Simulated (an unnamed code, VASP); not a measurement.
# CaInO6: VASP beside the unnamed code

```
Ca In O
1.0
     0.00000    4.47643    4.47643
     4.47643    0.00000    4.47643
     4.47643    4.47643    0.00000
Ca In O
1 1 6
Direct
  0.00000 0.00000 0.00000
  0.50000 0.50000 0.50000
  0.74127 0.25873 0.25873
  0.25873 0.74127 0.74127
  0.25873 0.74127 0.25873
  0.74127 0.25873 0.74127
  0.25873 0.25873 0.74127
  0.74127 0.74127 0.25873
```

Alike in both runs: functional PBE; k mesh 8 × 8 × 8; occupations gaussian, width 0.1 eV; collinear spin.

The unnamed code relaxed the structure, and its values are those at the end. VASP's run is a single point on that final structure, the one shown.

|  | VASP | unnamed code |
| --- | --- | --- |
| version | VASP 6.6.1 | unnamed code |
| potentials or method | VASP PAW PBE potentials, release 64 (Ca_sv, In_d, O) | scalar-relativistic, plane waves, PAW |
| plane-wave cutoff (eV) | 520 | 420 |
| valence electrons in the cell | 59 | 59 |

```tsv
	VASP	unnamed code	unnamed code less VASP
gap on the k mesh at the Fermi level (eV)	none	none	-
pressure (GPa)	0.2	0.0	-0.14
net moment per atom (μB)	0.88	0.88	0.000
size of the moment on the site where the two differ most (μB)	0.95	1.06	+0.112
```

Site moments also hang on the region over which each program counts them. A gap of «none» marks a metal or a gap that the smearing closes.

Time and hardware:

- unnamed code: 77 s of wall time on 1 thread of an Arm Neoverse V2, started by `dft run input.yaml --threads 1 --pin off --max-ram 2048MiB --backend cpu --events-out ev --progress --plain --runs-dir out`.

Each time is that of a single run on a host shared with other jobs, which can slow it. The unnamed code's time covers its whole relaxation, of 3 steps. The unnamed code was a development build.
